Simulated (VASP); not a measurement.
# Pt (Fmmm) in VASP: single point with LDA

Aim: the single point of Pt with LDA.

All numbers are computed with VASP 6.6.1; they aren't measurements. Logs are shortened: lines on timing, memory, paths and dates and some standing lists are left out, and cuts for length are marked.

## Step 1: The cell of the first run

The structure is orthorhombic, space group Fmmm (No. 69). The conventional cell has a = 3.621 Å, b = 3.680 Å, c = 3.894 Å, α = 90.00°, β = 90.00°, γ = 90.00°. Pt (site symmetry mmm) has 12 Pt at 2.58 to 2.68 Å within 3.4 Å.

## Step 2: Single point, LDA

Input file INCAR:

```
SYSTEM = Pt
PREC = Accurate
ENCUT = 500
EDIFF = 1E-6
ISMEAR = 0
SIGMA = 0.15
LREAL = .False.
LASPH = .True.
NELM = 120
ALGO = Normal
ISIF = 2
LWAVE = .False.
LCHARG = .False.
GGA = CA
NBANDS = 11
GGA_COMPAT = .False.
```

Input file KPOINTS:

```
Automatic mesh
0
Gamma
  25 25 25
  0 0 0
```

Input file POSCAR:

```
Pt
1.0
    0.0000000000      1.9468328700      1.8105545691
    1.8397570622      0.0000000000      1.8105545691
    1.8397570622      1.9468328700      0.0000000000
Pt
1
Direct
    0.0000000000      0.0000000000      0.0000000000
```

Potentials or basis: VASP PAW LDA potentials, release 64 (Pt).

Run with:

```sh
cat potpaw_LDA.64/Pt/POTCAR > POTCAR
mpirun -np 1 vasp_std > vasp.out
```

OUTCAR:

```text
SYSTEM = Pt
   PREC = Accurate
   ENCUT = 500
   EDIFF = 1E-6
   ISMEAR = 0
   LREAL = .False.
   LASPH = .True.
   NELM = 120
   ISIF = 2
   GGA = CA

 ion  position               nearest neighbor table
   1  0.000  0.000  0.000-

  LATTYP: Found a face centered orthorhombic cell.
 ALAT       =     3.6211091382
 B/A-ratio  =     1.0161290323
 C/A-ratio  =     1.0752688172

  Lattice vectors:

 A1 = (   1.8397570622,   1.9468328700,   0.0000000000)
 A2 = (   0.0000000000,   1.9468328700,   1.8105545691)
 A3 = (   1.8397570622,   0.0000000000,   1.8105545691)

Analysis of symmetry for initial positions (statically):
=====================================================================
 Subroutine PRICEL returns:
 Original cell was already a primitive cell.

 Routine SETGRP: Setting up the symmetry group for a
 face centered orthorhombic supercell.

 Subroutine GETGRP returns: Found  8 space group operations
 (whereof  8 operations were pure point group operations)
 out of a pool of  8 trial point group operations.

The static configuration has the point symmetry D_2h.

Analysis of symmetry for dynamics (positions and initial velocities):
=====================================================================
 Subroutine PRICEL returns:
 Original cell was already a primitive cell.

 Routine SETGRP: Setting up the symmetry group for a
 face centered orthorhombic supercell.

 Subroutine GETGRP returns: Found  8 space group operations
 (whereof  8 operations were pure point group operations)
 out of a pool of  8 trial point group operations.

The dynamic configuration has the point symmetry D_2h.

 Subroutine INISYM returns: Found  8 space group operations
 (whereof  8 operations are pure point group operations),
 and found     1 'primitive' translations

----------------------------------------------------------------------------------------

                                     Primitive cell

  volume of cell :      12.9697

  direct lattice vectors                    reciprocal lattice vectors
     0.000000000  1.946832870  1.810554569    -0.271775013  0.256827388  0.276158481
     1.839757062  0.000000000  1.810554569     0.271775013 -0.256827388  0.276158481
     1.839757062  1.946832870  0.000000000     0.271775013  0.256827388 -0.276158481

  length of vectors
     2.658621085  2.581242704  2.678593712     0.464849945  0.464849945  0.464849945

  position of ions in fractional coordinates (direct lattice)
     0.000000000  0.000000000  0.000000000

  ion indices of the primitive-cell ions
   primitive index   ion index
                 1           1

----------------------------------------------------------------------------------------

 KPOINTS: Automatic mesh

Automatic generation of k-mesh.
 Grid dimensions read from file:
 generate k-points for:   25   25   25

 Generating k-lattice:

  Cartesian coordinates                     Fractional coordinates (reciprocal lattice)
    -0.010871001  0.010273096  0.011046339     0.040000000  0.000000000  0.000000000
     0.010871001 -0.010273096  0.011046339     0.000000000  0.040000000  0.000000000
     0.010871001  0.010273096 -0.011046339     0.000000000  0.000000000  0.040000000

  Length of vectors
     0.018593998  0.018593998  0.018593998

  Shift w.r.t. Gamma in fractional coordinates (k-lattice)
     0.000000000  0.000000000  0.000000000

 Subroutine IBZKPT returns following result:
 ===========================================

 Found   2197 irreducible k-points:

 Following reciprocal coordinates:
            Coordinates               Weight
  0.000000  0.000000  0.000000      1.000000
  0.040000  0.000000  0.000000      8.000000
  0.080000  0.000000  0.000000      8.000000
  0.120000 -0.000000 -0.000000      8.000000
  0.160000  0.000000  0.000000      8.000000
  0.200000  0.000000  0.000000      8.000000
[... 16 lines left out ...]
  0.400000  0.040000  0.000000      8.000000
  0.440000  0.040000  0.000000      8.000000
 [... further k-points ...]
   k-points           NKPTS =   2197   k-points in BZ     NKDIM =   2197   number of bands    NBANDS=     11
   number of dos      NEDOS =    301   number of ions     NIONS =      1
   total plane-waves  NPLWV =   8000
   dimension x,y,z NGX =    20 NGY =   20 NGZ =   20
   dimension x,y,z NGXF=    40 NGYF=   40 NGZF=   40
   ions per type =               1
   NGX,Y,Z   is equivalent  to a cutoff of  12.51, 12.88, 12.41 a.u.
   NGXF,Y,Z  is equivalent  to a cutoff of  25.01, 25.76, 24.83 a.u.
 SYSTEM =  Pt
   PREC   = accura    normal or accurate (medium, high low for compatibility)
   ISTART =      0    job   : 0-new  1-cont  2-samecut
   ICHARG =      2    charge: 1-file 2-atom 10-const
   ISPIN  =      1    spin polarized calculation?
   LNONCOLLINEAR =      F non collinear calculations
   LSORBIT =      F    spin-orbit coupling
   LASPH  =      T    aspherical Exc in radial PAW
   ENCUT  =  500.0 eV  36.75 Ry    6.06 a.u.   4.85  4.71  4.88*2*pi/ulx,y,z
   NELM   =    120;   NELMIN=  2; NELMDL= -5     # of ELM steps
   EDIFF  = 0.1E-05   stopping-criterion for ELM
   LREAL  =      F    real-space projection
   EDIFFG = 0.1E-04   stopping-criterion for IOM
   NSW    =      0    number of steps for IOM
   IBRION =     -1    ionic relax: 0-MD 1-quasi-New 2-CG
   NFREE  =      0    steps in history (QN), initial steepest desc. (CG)
   ISIF   =      2    stress and relaxation
   ISYM   =      2    0-nonsym 1-usesym 2-fastsym
   POTIM  = 0.5000    time-step for ionic-motion
   TEBEG  =    0.0;   TEEND  =   0.0 temperature during run
   PSTRESS=    0.0 pullay stress
   NELECT =      10.0000    total number of electrons
   NUPDOWN=      -1.0000    fix difference up-down
   EMIN   =  10.00;   EMAX   =-10.00  energy-range for DOS
   EFERMI =   0.00;   METHOD = LEGACY
   ISMEAR =     0;   SIGMA  =   0.15  broadening in eV -4-tet -1-fermi 0-gaus
   EFERMI_NEDOS =   21; number of points for ismear=-14 and -15
   IALGO  =     38    algorithm
   IMIX   =      4    mixing-type and parameters
     AMIX     =   0.40;   BMIX     =  1.00
     AMIX_MAG =   1.60;   BMIX_MAG =  1.00
  volume/ion in A,a.u.               =      12.97        87.52
  Fermi-wavevector in a.u.,A,eV,Ry     =   1.501175  2.836809 30.661077  2.253526
  Thomas-Fermi vector in A             =   2.612580
   LORBIT       =      0    0 simple, 1 ext, 2 COOP (PROOUT), +10 PAW based schemes
   GGA     = CA    functional components
   LHFCALC =     F    Hartree Fock is set to
   AEXX    =    0.0000 exact exchange contribution
   IVDW    =     0    specifies the selected vdW correction
   LEPSILON=     F    determine dielectric tensor
   LRPA    =     F    only Hartree local field effects (RPA)
 non-spin polarized calculation
 Gauss-broadening in eV      SIGMA  =   0.15
  energy-cutoff  :      500.00
  volume of cell :       12.97
 maximum number of plane-waves:       342
   NGX =  9   NGY =  9   NGZ =  9

 number of electron      10.0000001 magnetization

 Free energy of the ion-electron system (eV)
  ---------------------------------------------------
  ext. energy  EPLUGINS =         0.00000000
  ---------------------------------------------------
  free energy    TOTEN  =        -7.20452811 eV

  energy without entropy =       -7.18906570  energy(sigma->0) =       -7.19679690

 E-fermi :  14.3259     XC(G=0): -14.5741

 val. band max:       14.3254945449   @ k =   0.3200  -0.4400   0.0800
 cond. band min:      14.3265070600   @ k =  -0.1600   0.2800   0.4400
 fundamental gap:      0.0010125152
 Fermi energy:        14.3259260237

 k-point     1 :       0.0000    0.0000    0.0000
  band No.  band energies     occupation
      1       2.2886      2.00000
      2       8.8590      2.00000
      3       9.7229      2.00000
      4       9.9340      2.00000
      5      11.6319      2.00000
      6      12.8508      2.00000
      7      28.4381      0.00000
      8      32.8239      0.00000
      9      34.5972      0.00000
     10      35.1862      0.00000
     11      40.3344      0.00000

 k-point     2 :       0.0400    0.0000    0.0000
  band No.  band energies     occupation
      1       2.3646      2.00000
      2       8.8755      2.00000
      3       9.7245      2.00000
      4       9.9401      2.00000
      5      11.6198      2.00000
      6      12.8208      2.00000
      7      28.5694      0.00000
      8      32.8275      0.00000
      9      34.4818      0.00000
     10      35.1589      0.00000
     11      40.8101      0.00000

 k-point     3 :       0.0800    0.0000    0.0000
  band No.  band energies     occupation
      1       2.5884      2.00000
      2       8.9111      2.00000
      3       9.7047      2.00000
      4       9.9928      2.00000
      5      11.5943      2.00000
      6      12.7386      2.00000
      7      28.9466      0.00000
      8      32.5900      0.00000
      9      34.2662      0.00000
     10      35.4514      0.00000
     11      41.9029      0.00000

 k-point     4 :       0.1200   -0.0000   -0.0000
  band No.  band energies     occupation
      1       2.9465      2.00000
      2       8.9297      2.00000
      3       9.6668      2.00000
      4      10.1103      2.00000
      5      11.5888      2.00000
      6      12.6281      2.00000
      7      29.5128      0.00000
      8      31.8136      0.00000
      9      34.5721      0.00000
     10      36.0569      0.00000
     11      42.5993      0.00000
[... 239 lines left out ...]
 k-point    22 :       0.3600    0.0400    0.0000
  band No.  band energies     occupation
      1       5.2975      2.00000
      2       9.2496      2.00000
      3      10.1156      2.00000
      4      10.2966      2.00000
      5      13.3130      2.00000
      6      13.7000      2.00000
      7      25.2781      0.00000
      8      29.5394      0.00000
      9      35.9119      0.00000
     10      37.4403      0.00000
     11      40.6310      0.00000

 k-point    23 :       0.4000    0.0400    0.0000
  band No.  band energies     occupation
      1       5.3368      2.00000
      2       9.1354      2.00000
      3       9.9851      2.00000
      4      11.1447      2.00000
      5      13.7913      2.00000
      6      14.1431      1.91526
      7      23.9136      0.00000
      8      28.8568      0.00000
      9      34.8887      0.00000
     10      36.3305      0.00000
     11      41.9085      0.00000

 k-point    24 :       0.4400    0.0400    0.0000
  band No.  band energies     occupation
      1       5.3282      2.00000
      2       9.0437      2.00000
      3       9.8840      2.00000
      4      11.9665      2.00000
      5      14.2151      1.70394
      6      14.5191      0.06853
      7      22.6491      0.00000
      8      28.3833      0.00000
      9      34.1322      0.00000
     10      35.4505      0.00000
     11      43.1487      0.00000

 [... further k-points ...]

------------------------ aborting loop because EDIFF is reached ----------------------------------------

  FORCE on cell =-STRESS in cart. coord.  units (eV):
  Direction    XX          YY          ZZ          XY          YZ          ZX
  --------------------------------------------------------------------------------------
  -------------------------------------------------------------------------------------
  Total        5.0426390      3.9370087      5.1529105      0.0000000      0.0000000      0.0000000
  in kB      622.9277730    486.3469405    636.5498510      0.0000000      0.0000000      0.0000000
  external PRESSURE =     581.9415215 kB  Pullay stress =       0.0000000 kB

 VOLUME and BASIS-vectors are now :
 -----------------------------------------------------------------------------
  energy-cutoff  :      500.00
  volume of cell :       12.97
      direct lattice vectors                 reciprocal lattice vectors
     0.000000000  1.946832870  1.810554569    -0.271775013  0.256827388  0.276158481
     1.839757062  0.000000000  1.810554569     0.271775013 -0.256827388  0.276158481
     1.839757062  1.946832870  0.000000000     0.271775013  0.256827388 -0.276158481

 POSITION                                       TOTAL-FORCE (eV/Angst)
 -----------------------------------------------------------------------------------
      0.00000      0.00000      0.00000        -0.000000      0.000000      0.000000
 -----------------------------------------------------------------------------------
    total drift:                                0.000000     -0.000000      0.000000

  FREE ENERGIE OF THE ION-ELECTRON SYSTEM (eV)
  ---------------------------------------------------
  free  energy   TOTEN  =        -7.2045281068 eV

  energy  without entropy=       -7.1890656998  energy(sigma->0) =       -7.19679690
```

It took 5.9 min on 1 thread of Intel Xeon 8259CL, shared host; peak memory 0.39 GiB.

Results:

```yaml
Free_energy: -7.2045 eV
Pressure: 58.2 GPa
Band_gap_on_the_k_mesh: zero (bands 5 and 6 overlap by 3.29 eV)
```

Stress tensor (GPa, compression positive):
```
62.29  0.00  0.00
 0.00 48.63  0.00
 0.00  0.00 63.65
```

Levels at points of the mesh, in eV from the Fermi level:
| k point | band 3 | band 4 | band 5 | band 6 | band 7 | band 8 |
| --- | --- | --- | --- | --- | --- | --- |
| (0.00, 0.00, 0.00) | -4.60 | -4.39 | -2.69 | -1.48 | 14.11 | 18.50 |

Caveat: the stress differs along the axes, from 49 to 64 GPa; spin-orbit coupling is left out, which moves the levels of the heavy elements.
